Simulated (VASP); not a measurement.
# LiCuAuO2 in VASP: further runs, part 2 of 2

VASP 6.6.1. The steps go on from the part before.

## Step 4: Single point, PBE

INCAR

```
PREC     = Accurate       # precision mode
ENCUT    = 520            # plane-wave cutoff, eV
EDIFF    = 1E-6           # SCF threshold, eV
ISMEAR   = 0              # smearing method
SIGMA    = 0.05           # smearing width, eV
LREAL    = False          # projectors in reciprocal space
LASPH    = True           # aspherical terms in the spheres
NELM     = 100            # most SCF steps
ALGO     = Normal         # electronic algorithm
ISIF     = 2              # what is computed and relaxed
LWAVE    = False          # write WAVECAR
LCHARG   = False          # write CHGCAR
GGA      = PE             # functional
NBANDS   = 26             # bands
```

KPOINTS

```
Automatic mesh
0
Gamma
  8 8 8
```

POSCAR

```
LiCuAuO2
1.0
    1.6371994655      0.9452375521      6.4188160000
   -1.6371994655      0.9452375521      6.4188160000
    0.0000000000     -1.8904751042      6.4188160000
Au Cu O Li
1 1 2 1
Direct
    0.9917940000      0.9917940000      0.9917940000
    0.5158030000      0.5158030000      0.5158030000
    0.1009220000      0.1009220000      0.1009220000
    0.8842220000      0.8842220000      0.8842220000
    0.7572590000      0.7572590000      0.7572590000
```

Potentials or basis: VASP PAW PBE potentials, release 64 (Au, Cu, O, Li_sv).

Started as:

```sh
cat potpaw_PBE.64/Au/POTCAR potpaw_PBE.64/Cu/POTCAR potpaw_PBE.64/O/POTCAR potpaw_PBE.64/Li_sv/POTCAR > POTCAR
mpirun -np 1 vasp_std > vasp.out
```

OUTCAR:

```text
PREC = Accurate
   ENCUT = 520
   EDIFF = 1E-6
   ISMEAR = 0
   LREAL = False
   LASPH = True
   NELM = 100
   ISIF = 2
   GGA = PE

 ion  position               nearest neighbor table
   1  0.992  0.992  0.992-   4 2.07   3 2.10   5 2.68   5 2.68   5 2.68
   2  0.516  0.516  0.516-   4 2.01   4 2.01   4 2.01   5 2.59   5 2.59   5 2.59
   3  0.101  0.101  0.101-   5 1.90   5 1.90   5 1.90   1 2.10
   4  0.884  0.884  0.884-   2 2.01   2 2.01   2 2.01   1 2.07
   5  0.757  0.757  0.757-   3 1.90   3 1.90   3 1.90   2 2.59   2 2.59   2 2.59   1 2.68   1 2.68
                             1 2.68
[... 902 lines left out ...]
  -------------------------------------------------------------------------------------
  Total       -0.1512712     -0.1512712     -1.0866414      0.0000000      0.0000000      0.0000000
  in kB       -4.0664753     -4.0664753    -29.2111132      0.0000000      0.0000000      0.0000000
  external PRESSURE =     -12.4480212 kB  Pullay stress =       0.0000000 kB

 VOLUME and BASIS-vectors are now :
 -----------------------------------------------------------------------------
  energy-cutoff  :      520.00
  volume of cell :       59.60
      direct lattice vectors                 reciprocal lattice vectors
     1.637199465  0.945237552  6.418816000     0.305399562  0.176322519  0.051930657
    -1.637199465  0.945237552  6.418816000    -0.305399562  0.176322519  0.051930657
     0.000000000 -1.890475104  6.418816000     0.000000000 -0.352645039  0.051930657

 POSITION                                       TOTAL-FORCE (eV/Angst)
 -----------------------------------------------------------------------------------
      0.00000      0.00000     19.09843         0.000000      0.000000     -0.003157
      0.00000      0.00000      9.93253         0.000000      0.000000      0.263685
      0.00000      0.00000      1.94340         0.000000      0.000000     -0.320472
      0.00000      0.00000     17.02697         0.000000      0.000000      0.028501
      0.00000      0.00000     14.58212         0.000000      0.000000      0.031443
 -----------------------------------------------------------------------------------
    total drift:                               -0.000000     -0.000000     -0.002623

  FREE ENERGIE OF THE ION-ELECTRON SYSTEM (eV)
  ---------------------------------------------------
  free  energy   TOTEN  =       -22.2065398429 eV

  energy  without entropy=      -22.1998487656  energy(sigma->0) =      -22.20319430
```

Wall time 4.4 min (1 thread of Intel Xeon 6975P-C (Granite Rapids), shared host); peak memory 0.41 GiB.

Results:

| Property | Result |
| --- | --- |
| Free energy | -22.2065 eV |
| Largest force | 0.320 eV/Å |
| Band gap on the k mesh | zero (an odd number of electrons rules out a gap without spin polarisation) |

Forces on the atoms (eV/Å):
```
Au   0.000  0.000 -0.003
Cu   0.000  0.000  0.264
O    0.000  0.000 -0.320
O    0.000  0.000  0.029
Li   0.000  0.000  0.031
```

Levels at points of the mesh, in eV from the Fermi level:
```csv
k point,band 16,band 17,band 18,band 19,band 20,band 21,band 22,band 23
"(0.00, 0.00, 0.00)",-1.54,-1.12,0.52,0.52,0.98,4.80,6.11,9.98
"(0.50, 0.00, 0.00)",-1.33,-0.77,-0.31,-0.12,2.27,4.31,6.29,9.02
"(0.50, 0.50, 0.00)",-1.56,-1.11,-0.02,0.07,2.48,4.72,7.01,7.44
"(0.50, 0.50, 0.50)",-0.98,-0.98,0.30,0.30,2.89,3.26,7.31,8.70
```

Caveat: the cutoff is under 1.25 times the usual one of these potentials, so pressure, stress and relaxed cells hold a basis-set (Pulay) error; spin-orbit coupling is left out, which moves the levels of the heavy elements. With open d or f shells a metallic result of PBE can be an artefact of self-interaction; +U or a hybrid may open a gap.

## Step 5: Single point, PBE

INCAR

```
PREC = Accurate
ENCUT = 520
EDIFF = 1E-6
ISMEAR = 1
SIGMA = 0.05
LREAL = False
LASPH = True
NELM = 60
ALGO = Normal
ISIF = 2
LWAVE = False
LCHARG = True
GGA = PE
LELF = True
LVHAR = True
NBANDS = 26
```

KPOINTS is that of step 4.

POSCAR

```
LiCuAuO2
1.0
    1.6371994655      0.9452375521      6.4188160000
   -1.6371994655      0.9452375521      6.4188160000
    0.0000000000     -1.8904751042      6.4188160000
Au Cu O Li
1 1 2 1
Direct
    0.9937670000      0.9857840000      0.9993520000
    0.5241870000      0.4972850000      0.5209700000
    0.0924570000      0.0903920000      0.1149190000
    0.8884950000      0.8890580000      0.8705130000
    0.7385620000      0.7784190000      0.7558600000
```

Potentials or basis: VASP PAW PBE potentials, release 64 (Au, Cu, O, Li_sv).

Started as:

```sh
cat potpaw_PBE.64/Au/POTCAR potpaw_PBE.64/Cu/POTCAR potpaw_PBE.64/O/POTCAR potpaw_PBE.64/Li_sv/POTCAR > POTCAR
mpirun -np 1 vasp_std > vasp.out
```

OUTCAR:

```text
PREC = Accurate
   ENCUT = 520
   EDIFF = 1E-6
   ISMEAR = 1
   LREAL = False
   LASPH = True
   NELM = 60
   ISIF = 2
   GGA = PE

 ion  position               nearest neighbor table
   1  0.994  0.986  0.999-   3 2.05   4 2.12   5 2.63   5 2.66   5 2.73
   2  0.524  0.497  0.521-   4 1.95   4 2.02   4 2.06   5 2.49   5 2.58   5 2.63
   3  0.092  0.090  0.115-   5 1.85   5 1.86   5 1.98   1 2.05
   4  0.888  0.889  0.871-   2 1.95   2 2.02   2 2.06   1 2.12
   5  0.739  0.778  0.756-   3 1.85   3 1.86   3 1.98   2 2.49   2 2.58   2 2.63   1 2.63   1 2.66
                             1 2.73
[... 902 lines left out ...]
  -------------------------------------------------------------------------------------
  Total       -0.1409170      0.2842306     -0.7642330      0.0141124      0.0756631     -0.0118916
  in kB       -3.7881332      7.6406916    -20.5441237      0.3793697      2.0339767     -0.3196697
  external PRESSURE =      -5.5638551 kB  Pullay stress =       0.0000000 kB

 VOLUME and BASIS-vectors are now :
 -----------------------------------------------------------------------------
  energy-cutoff  :      520.00
  volume of cell :       59.60
      direct lattice vectors                 reciprocal lattice vectors
     1.637199465  0.945237552  6.418816000     0.305399562  0.176322519  0.051930657
    -1.637199465  0.945237552  6.418816000    -0.305399562  0.176322519  0.051930657
     0.000000000 -1.890475104  6.418816000     0.000000000 -0.352645039  0.051930657

 POSITION                                       TOTAL-FORCE (eV/Angst)
 -----------------------------------------------------------------------------------
      0.01307     -0.01810     19.12103        -0.117111      0.069736     -1.078454
      0.04404     -0.01935      9.90065        -0.365209      0.277240      0.476670
      0.00338     -0.04442      1.91132        -0.205431      0.164362      0.216024
     -0.00092      0.03453     16.99745         0.274763     -0.266266      0.395776
     -0.06525      0.00497     14.58895         0.412989     -0.245072     -0.010016
 -----------------------------------------------------------------------------------
    total drift:                                0.000133     -0.000058      0.001844

  FREE ENERGIE OF THE ION-ELECTRON SYSTEM (eV)
  ---------------------------------------------------
  free  energy   TOTEN  =       -22.1399547696 eV

  energy  without entropy=      -22.1385923298  energy(sigma->0) =      -22.13950062
```

It took 15 min on 1 thread of Intel Xeon 6975P-C (Granite Rapids), shared host; peak memory 0.67 GiB.

Results:

* Free energy: -22.1400 eV
* Largest force: 1.087 eV/Å
* Band gap on the k mesh: zero (an odd number of electrons rules out a gap without spin polarisation)

Forces on the atoms (eV/Å):
```
Au  -0.117  0.070 -1.078
Cu  -0.365  0.277  0.477
O   -0.205  0.164  0.216
O    0.275 -0.266  0.396
Li   0.413 -0.245 -0.010
```

Levels at points of the mesh, in eV from the Fermi level:
```tsv
k point	band 15	band 16	band 17	band 18	band 19	band 20	band 21	band 22	band 23	band 24
(0.00, 0.00, 0.00)	-1.53	-1.45	-1.10	0.50	0.55	0.97	4.95	6.00	9.95	11.75
(0.50, 0.00, 0.00)	-1.37	-1.29	-0.75	-0.29	-0.12	2.24	4.31	6.24	9.12	10.09
(0.00, 0.50, 0.00)	-1.39	-1.34	-0.85	-0.40	-0.13	2.30	4.32	6.24	9.07	10.13
(0.00, 0.00, 0.50)	-1.41	-1.29	-0.72	-0.24	-0.10	2.30	4.37	6.19	8.98	10.09
(0.50, 0.50, 0.00)	-1.60	-1.52	-1.12	-0.03	0.14	2.47	4.64	6.98	7.47	9.97
(0.50, 0.00, 0.50)	-1.69	-1.60	-1.14	-0.03	0.00	2.53	4.79	6.89	7.54	10.19
(0.00, 0.50, 0.50)	-1.61	-1.55	-1.13	-0.01	0.08	2.49	4.77	6.91	7.44	10.10
(0.50, 0.50, 0.50)	-1.33	-1.00	-0.95	0.29	0.31	2.90	3.29	7.40	8.54	11.94
```

Caveat: the cutoff is under 1.25 times the usual one of these potentials, so pressure, stress and relaxed cells hold a basis-set (Pulay) error; spin-orbit coupling is left out, which moves the levels of the heavy elements; forces of over 1 eV/Å act on the atoms, so gaps and moduli don't describe the material at rest.

## Step 6: Summary

```csv
potentials or basis,cell,cutoff (eV),smearing,gap on the mesh (eV),largest force (eV/Å)
"VASP PAW PBE potentials, release 64 (Au_sv_GW, Cu_sv_GW, O, Li_sv)","as given, atomic positions A",880,fermi-dirac 0.05 eV,none,0.29
"VASP PAW PBE potentials, release 64 (Au, Cu, O, Li_sv)","as given, atomic positions A",520,gaussian 0.05 eV,none,0.32
"VASP PAW PBE potentials, release 64 (Au, Cu, O, Li_sv)","as given, atomic positions B",520,methfessel-paxton 0.05 eV,none,1.09
```

Alike in all rows: task single point; level PBE; no spin polarisation; k mesh 8 × 8 × 8.

Caveats: spin-orbit coupling is left out, which moves the levels of the heavy elements; the cutoff is under 1.25 times the usual one of these potentials, so pressure, stress and relaxed cells hold a basis-set (Pulay) error (at least some runs); forces of over 1 eV/Å act on the atoms, so gaps and moduli don't describe the material at rest (at least some runs).

Total energies depend on the potentials used, so only differences within one code and one set of settings carry meaning.
